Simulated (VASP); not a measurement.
# YCoF5 (Immm) in VASP: single point with PBE

Aim: the single point of YCoF5 with PBE.

All numbers are computed with VASP 6.6.1; they aren't measurements. Logs are shortened: lines on timing, memory, paths and dates and some standing lists are left out, and cuts for length are marked.

## 1. The cell of the first run

Symmetry: Immm, No. 71, orthorhombic system. Conventional cell: a = 4.159 Å, b = 6.844 Å, c = 8.069 Å, α = 90.00°, β = 90.00°, γ = 90.00°. Within 2.8 Å of Y (site symmetry mmm) lie 6 F at 2.08 to 2.17 Å. Co (site symmetry mmm) has 6 F at 1.86 to 2.43 Å within 2.5 Å. F (site symmetry mmm) has 2 Y at 2.08 Å within 2.8 Å. F (site symmetry mm2) has 1 Co at 1.86 Å and 1 Y at 2.17 Å within 2.5 Å. Within 3.1 Å of F (site symmetry m2m) lie 1 Y at 2.16 Å and 2 Co at 2.43 Å and 9 F at 2.52 to 3.07 Å.

## 2. Single point, PBE, collinear spin, ferromagnetic start

INCAR

```
PREC = Accurate
ENCUT = 520
EDIFF = 1E-6
ISMEAR = -1
SIGMA = 0.05
LREAL = F
LASPH = T
NELM = 150
ALGO = Normal
ISIF = 2
LWAVE = F
LCHARG = F
ISPIN = 2
MAGMOM = 0 2 0 0 0 0 0
LORBIT = 11
LMAXMIX = 4
GGA = PE
NBANDS = 40
```

KPOINTS

```
Automatic mesh
0
Gamma
  7 7 7
```

POSCAR

```
YCoF5
1.0
   -2.0796017642      3.4218149965      4.0345138188
    2.0796017642     -3.4218149965      4.0345138188
    2.0796017642      3.4218149965     -4.0345138188
Y Co F
1 1 5
Direct
    0.5000000000      0.5000000000      0.0000000000
    0.0000000000      0.0000000000      0.0000000000
    0.5000000000      0.0000000000      0.5000000000
    0.7694660000      0.7694660000      0.0000000000
    0.2305340000      0.2305340000      0.0000000000
    0.1840750000      0.5000000000      0.6840750000
    0.8159250000      0.5000000000      0.3159250000
```

Potentials or basis: VASP PAW PBE potentials, release 64 (Y_sv, Co, F).

Launch:

```console
> cat potpaw_PBE.64/Y_sv/POTCAR potpaw_PBE.64/Co/POTCAR potpaw_PBE.64/F/POTCAR > POTCAR
> mpirun -np 1 vasp_std > vasp.out
```

OUTCAR:

```text
PREC = Accurate
   ENCUT = 520
   EDIFF = 1E-6
   ISMEAR = -1
   LREAL = F
   LASPH = T
   NELM = 150
   ISIF = 2
   ISPIN = 2
   LORBIT = 11
   GGA = PE

 ion  position               nearest neighbor table
   1  0.500  0.500  0.000-   3 2.08   3 2.08   7 2.16   6 2.16   5 2.17   4 2.17
   2  0.000  0.000  0.000-   4 1.86   5 1.86   6 2.43   7 2.43   6 2.43   7 2.43
   3  0.500  0.000  0.500-   1 2.08   1 2.08
   4  0.769  0.769  0.000-   2 1.86   1 2.17
   5  0.231  0.231  0.000-   2 1.86   1 2.17
   6  0.184  0.500  0.684-   1 2.16   2 2.43   2 2.43
   7  0.816  0.500  0.316-   1 2.16   2 2.43   2 2.43

  LATTYP: Found a body centered orthorhombic cell.
 ALAT       =     4.1592035284
 B/A-ratio  =     1.6454183947
 C/A-ratio  =     1.9400415446

  Lattice vectors:

 A1 = (  -2.0796017642,   3.4218149965,   4.0345138188)
 A2 = (   2.0796017642,  -3.4218149965,   4.0345138188)
 A3 = (   2.0796017642,   3.4218149965,  -4.0345138188)

Analysis of symmetry for initial positions (statically):
=====================================================================
 Subroutine PRICEL returns:
 Original cell was already a primitive cell.

 Routine SETGRP: Setting up the symmetry group for a
 body centered orthorhombic supercell.

 Subroutine GETGRP returns: Found  8 space group operations
 (whereof  8 operations were pure point group operations)
 out of a pool of  8 trial point group operations.

The static configuration has the point symmetry D_2h.

Analysis of symmetry for dynamics (positions and initial velocities):
=====================================================================
 Subroutine PRICEL returns:
 Original cell was already a primitive cell.

 Routine SETGRP: Setting up the symmetry group for a
 body centered orthorhombic supercell.

 Subroutine GETGRP returns: Found  8 space group operations
 (whereof  8 operations were pure point group operations)
 out of a pool of  8 trial point group operations.

The dynamic configuration has the point symmetry D_2h.

Analysis of structural, dynamic, and magnetic symmetry:
=====================================================================
 Subroutine PRICEL returns:
 Original cell was already a primitive cell.

 Routine SETGRP: Setting up the symmetry group for a
[... 155 lines left out ...]

 Free energy of the ion-electron system (eV)
  ---------------------------------------------------
  ext. energy  EPLUGINS =         0.00000000
  ---------------------------------------------------
  free energy    TOTEN  =       -43.08503118 eV

  energy without entropy =      -43.08365894  energy(sigma->0) =      -43.08434506

 E-fermi :   0.4377     XC(G=0):  -8.5251

 val. band max:        0.1507587441   @ k =  -0.0000   0.4286   0.0000
 cond. band min:       0.7258205118   @ k =  -0.2857   0.2857   0.1429
 fundamental gap:      0.5750617677
 Fermi energy:         0.4377374224

 spin component 1

 k-point     1 :       0.0000    0.0000    0.0000
  band No.  band energies     occupation
      1     -40.7973      1.00000
      2     -23.4213      1.00000
      3     -23.2506      1.00000
      4     -22.9741      1.00000
      5     -22.7347      1.00000
      6     -21.9990      1.00000
[... 997 lines left out ...]
     38      10.3403      0.00000
     39      10.5302      0.00000

 [... further k-points ...]

 spin component 2

 k-point     1 :       0.0000    0.0000    0.0000
  band No.  band energies     occupation
      1     -40.7922      1.00000
      2     -23.3337      1.00000
      3     -23.2508      1.00000
      4     -22.8595      1.00000
      5     -22.6695      1.00000
      6     -21.8979      1.00000
[... 997 lines left out ...]
     38      10.5025      0.00000
     39      10.6904      0.00000

 [... further k-points ...]

 [bands above 39 left out]

------------------------ aborting loop because EDIFF is reached ----------------------------------------

  FORCE on cell =-STRESS in cart. coord.  units (eV):
  Direction    XX          YY          ZZ          XY          YZ          ZX
  --------------------------------------------------------------------------------------
  -------------------------------------------------------------------------------------
  Total        1.4469230      1.4025565      2.3745165      0.0000000      0.0000000      0.0000000
  in kB       20.1868293     19.5678477     33.1282032      0.0000000      0.0000000      0.0000000
  external PRESSURE =      24.2942934 kB  Pullay stress =       0.0000000 kB

 VOLUME and BASIS-vectors are now :
 -----------------------------------------------------------------------------
  energy-cutoff  :      520.00
  volume of cell :      114.84
      direct lattice vectors                 reciprocal lattice vectors
    -2.079601764  3.421814997  4.034513819     0.000000000  0.146121284  0.123930670
     2.079601764 -3.421814997  4.034513819     0.240430648  0.000000000  0.123930670
     2.079601764  3.421814997 -4.034513819     0.240430648  0.146121284  0.000000000

 POSITION                                       TOTAL-FORCE (eV/Angst)
 -----------------------------------------------------------------------------------
      0.00000      0.00000      4.03451        -0.000000      0.000000      0.000000
      0.00000      0.00000      0.00000        -0.000000      0.000000      0.000000
      0.00000      3.42181      0.00000        -0.000000      0.000000      0.000000
      0.00000      0.00000      6.20884        -0.000000      0.000000      0.079668
      0.00000      0.00000      1.86019         0.000000      0.000000     -0.079668
      2.07960      1.25974      0.00000        -0.000000     -0.161100      0.000000
      0.00000      2.16207      4.03451         0.000000      0.161100      0.000000
 -----------------------------------------------------------------------------------
    total drift:                               -0.000000     -0.000000     -0.000000

  FREE ENERGIE OF THE ION-ELECTRON SYSTEM (eV)
  ---------------------------------------------------
  free  energy   TOTEN  =       -43.0850311772 eV

  energy  without entropy=      -43.0836589445  energy(sigma->0) =      -43.08434506

 total charge

# of ion       s       p       d       f       tot
--------------------------------------------------
    1        2.174   6.555   1.003   0.218   9.949
    2        0.262   0.279   7.015   0.000   7.555
    3        1.742   4.418   0.000   0.000   6.160
    4        1.734   4.380   0.000   0.000   6.114
    5        1.734   4.380   0.000   0.000   6.114
    6        1.737   4.341   0.000   0.000   6.078
    7        1.737   4.341   0.000   0.000   6.078
--------------------------------------------------
tot         11.119  28.693   8.018   0.218  48.048

 magnetization (x)

# of ion       s       p       d       f       tot
--------------------------------------------------
    1        0.002   0.005   0.007   0.001   0.016
    2        0.036   0.008   2.652   0.000   2.696
    3       -0.000   0.000   0.000   0.000  -0.000
    4        0.002   0.052   0.000   0.000   0.054
    5        0.002   0.052   0.000   0.000   0.054
    6        0.003   0.050   0.000   0.000   0.053
    7        0.003   0.050   0.000   0.000   0.053
--------------------------------------------------
tot          0.047   0.218   2.659   0.001   2.926
```

Wall time 24 min (1 thread of Oxide Virtual Turin-like, shared host); peak memory 0.6 GiB.

What came out:

```
Free energy                                           : -43.0850 eV
Pressure                                              : 2.4 GPa
Largest force                                         : 0.161 eV/Å
Band gap on the k mesh                                : 0.57 eV (least direct gap 0.58 eV)
Net moment                                            : 3.00 μB per cell
Site moments                                          : Y +0.02; Co +2.70; F -0.00, +0.05 (each value once) μB
Valence electrons inside the program's atomic spheres : Y 9.95; Co 7.55; F 6.16, 6.11, 6.08 (each value once)
```

Forces on the atoms (eV/Å):
```
Y    0.000  0.000  0.000
Co   0.000  0.000  0.000
F    0.000  0.000  0.000
F    0.000  0.000  0.080
F    0.000  0.000 -0.080
F    0.000 -0.161  0.000
F    0.000  0.161  0.000
```

Levels at points of the mesh, in eV from the valence-band top:
Spin up:
```tsv
k point	band 27	band 28	band 29	band 30	band 31	band 32
(0.00, 0.00, 0.00)	-2.16	-1.70	-1.46	3.22	5.43	5.46
```
Spin down:
| k point | band 22 | band 23 | band 24 | band 25 | band 26 | band 27 | band 28 | band 29 | band 30 | band 31 |
| --- | --- | --- | --- | --- | --- | --- | --- | --- | --- | --- |
| (0.00, 0.00, 0.00) | -3.10 | -2.74 | -2.46 | -0.75 | -0.07 | 0.59 | 1.08 | 1.38 | 3.69 | 5.44 |

Caveat: a cell with one magnetic atom can't hold antiferromagnetic order, which such compounds often take. A k mesh can miss the band edges.
